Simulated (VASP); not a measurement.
Input of a VASP 6.6.1 run:

File INCAR:

```
SYSTEM = Si12N16O
PREC = Accurate ; ENCUT = 520
EDIFF = 1E-6 ; ISMEAR = -1
SIGMA = 0.01 ; LREAL = .FALSE.
LASPH = .TRUE. ; NELM = 120
ALGO = Normal ; ISIF = 2
LWAVE = .FALSE. ; LCHARG = .FALSE.
GGA = PE ; NELECT = 136.0
NBANDS = 87 ; GGA_COMPAT = .FALSE.
```

Contents of KPOINTS:

```
regular mesh
0
G
  1 1 1
  0 0 0
```

POSCAR

```
Si12N16O
1.0
    7.6633883341      0.0000000029      0.0000000000
   -3.8316941696      6.6366889750      0.0000000000
    0.0000000000      0.0000000000      5.8522780000
Si N O
12 16 1
Direct
    0.2347812598      0.8195249660      0.3861114380
    0.3609930594      0.1938245631      0.1072676041
    0.8096191566      0.5859423785      0.1222161126
    0.1666876263      0.3968556919      0.3715108381
    0.5947842449      0.7736607996      0.3753290523
    0.7538412203      0.1736053128      0.1227434273
    0.2071819277      0.8480315534      0.9013407337
    0.3982973765      0.2316121441      0.6163945741
    0.8194563303      0.5931168968      0.6232594023
    0.1774379566      0.4198274192      0.8705033097
    0.5796261529      0.7678106626      0.8744208696
    0.7692706776      0.1765883523      0.6242329653
    0.3310274057      0.6546955797      0.3923058688
    0.6469266520      0.3273468453      0.1234772469
    0.9635182206      0.6711332079      0.3707172832
    0.3652397373      0.9596858408      0.1537632135
    0.6620008430      0.7047731839      0.1246490838
    0.3058856882      0.2749448229      0.3649687074
    0.0262611454      0.3353074284      0.1199426730
    0.7160676444      0.0369637623      0.3771691524
    0.3217817410      0.6788420312      0.8740023513
    0.6605285070      0.3304436718      0.6107505373
    0.9504817557      0.6445433387      0.8748741740
    0.2856930999      0.9668389595      0.6302880389
    0.6748441852      0.7129353567      0.6247034973
    0.3636547448      0.3478068910      0.8562730476
    0.0294918055      0.3318036198      0.6240347561
    0.7003604842      0.0351817402      0.8704036124
    0.1245831665      0.0129700854     -0.0037666319
```

Potentials or basis: VASP PAW PBE potentials, release 64 (Si, N, O).

The run is started by

```console
$ cat potpaw_PBE.64/Si/POTCAR potpaw_PBE.64/N/POTCAR potpaw_PBE.64/O/POTCAR > POTCAR
$ mpirun -np 1 vasp_gam > vasp.out
```

Question: What does it give for the largest force?

Answer: 0.085 eV/Å.

Forces in eV/Å, atoms in the order of the input:
```
Si   0.000 -0.002  0.018
Si   0.023  0.074  0.033
Si  -0.004  0.020  0.000
Si  -0.001 -0.004  0.008
Si   0.006  0.006 -0.001
Si   0.018 -0.015  0.000
Si   0.029 -0.051 -0.053
Si   0.000 -0.005  0.002
Si  -0.001  0.009  0.004
Si  -0.006 -0.013 -0.003
Si   0.016  0.010  0.005
Si   0.007 -0.004 -0.004
N   -0.001 -0.006  0.000
N   -0.006 -0.006  0.002
N    0.000 -0.004 -0.004
N    0.006 -0.001  0.009
N    0.005 -0.006  0.003
N   -0.001  0.008 -0.006
N   -0.001  0.005  0.002
N   -0.009  0.000  0.002
N   -0.005  0.001  0.001
N    0.006 -0.005 -0.001
N    0.000  0.005 -0.002
N    0.005 -0.002 -0.004
N   -0.003 -0.006 -0.005
N   -0.005 -0.006 -0.001
N   -0.002  0.003 -0.005
N   -0.003  0.004  0.000
O   -0.071 -0.007  0.000
```

Caveat: the k points lie up to 1.07 Å⁻¹ apart; the cell carries a net charge on a neutralising background, which shifts energy and pressure.

Time and hardware: the PBE single point behind this (29 atoms in its input) needed 49 s (wall time) on one MPI rank of Intel Xeon 6975P-C. The host was shared, so the time is rough.
